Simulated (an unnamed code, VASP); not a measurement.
## Two plane-wave programs on InP

Contents of INCAR:

```
  ALGO = Normal
  EDIFF = 1E-6
  ENCUT = 520
  GGA = PE
  ISIF = 2
  ISMEAR = -1
  LASPH = T
  LCHARG = F
  LREAL = F
  LWAVE = F
  NBANDS = 16
  NELM = 80
  PREC = Accurate
  SIGMA = 0.02
```

KPOINTS

```
k-points
0
Gamma
  8 8 8
```

Contents of POSCAR:

```
InP
1.0
    0.0947695336      2.9599435394      2.9599435394
    2.9599435394      0.0947695336      2.9599435394
    2.9599435394      2.9599435394      0.0947695336
In P
1 1
Direct
    0.0028017858      0.0028017858      0.0028017858
    0.2471982142      0.2471982142      0.2471982142
```

Input for the unnamed code:

```yaml
crystal:
  lattice:
    - [0.0947695336, 2.9599435394, 2.9599435394]
    - [2.9599435394, 0.0947695336, 2.9599435394]
    - [2.9599435394, 2.9599435394, 0.0947695336]
  atoms:
    - { symbol: In, position: [0.0028017858, 0.0028017858, 0.0028017858] }
    - { symbol: P, position: [0.2471982142, 0.2471982142, 0.2471982142] }
kpoints:
  mp_grid: { grid: [8, 8, 8] }
  band_path:
    path:
      - [0.0, 0.0, 0.0]
      - [-0.5, -0.5, 0.0]
      - [-0.375, -0.375, 0.25]
      - [-0.375, 0.0, 0.375]
      - [0.0, 0.0, 0.5]
      - [-0.5, -0.25, 0.25]
    npoints: 1
hamiltonian:
  xc: pbe
scf:
  occupations: { method: fermi_dirac, width: 0.02 }
  n_extra_bands: 4
output:
  forces: true
  stress: true
  eigenvalues: true
```

Change from the starting cell: epitaxial_111 strain -3.0%.

Alike in both runs: task single point; functional PBE; k mesh 8 × 8 × 8; occupations fermi-dirac, width 0.02 eV; no spin polarisation.

|  | VASP | unnamed code |
| --- | --- | --- |
| version | VASP 6.6.1 | unnamed code |
| potentials or method | VASP PAW PBE potentials, release 64 (In_d, P) | plane waves, PAW |
| plane-wave cutoff (eV) | 520 | 420 |
| valence electrons in the cell | 18 | 18 |

|  | VASP | unnamed code | unnamed code less VASP |
| --- | --- | --- | --- |
| pressure (GPa) | 4.7 | 4.8 | +0.07 |
| traceless stress, the component that is largest in VASP (GPa) | -1.48 | -1.47 | +0.003 |
| rms of the force components (eV/Å) | 0.007 | 0.008 | +0.0009 |

Atom by atom the forces differ by 0.001 eV/Å (rms over components).

Time and hardware:

|  | unnamed code | VASP |
| --- | --- | --- |
| wall time | 1.9 s | not given |
| run on | 2 threads | 1 core |
| processor | AMD EPYC 7R13 (Zen 3) | Intel Xeon 8259CL |
| launch command | `dft run input.yaml --threads 2 --pin off --max-ram 29491MiB --backend cpu --events-out ev --progress --plain --runs-dir out` | `mpirun -np 1 vasp_std > vasp.out` |

Each time is that of a single run on a shared host, so it is rough. A time includes anything else that the run computed. The unnamed code was a development build.
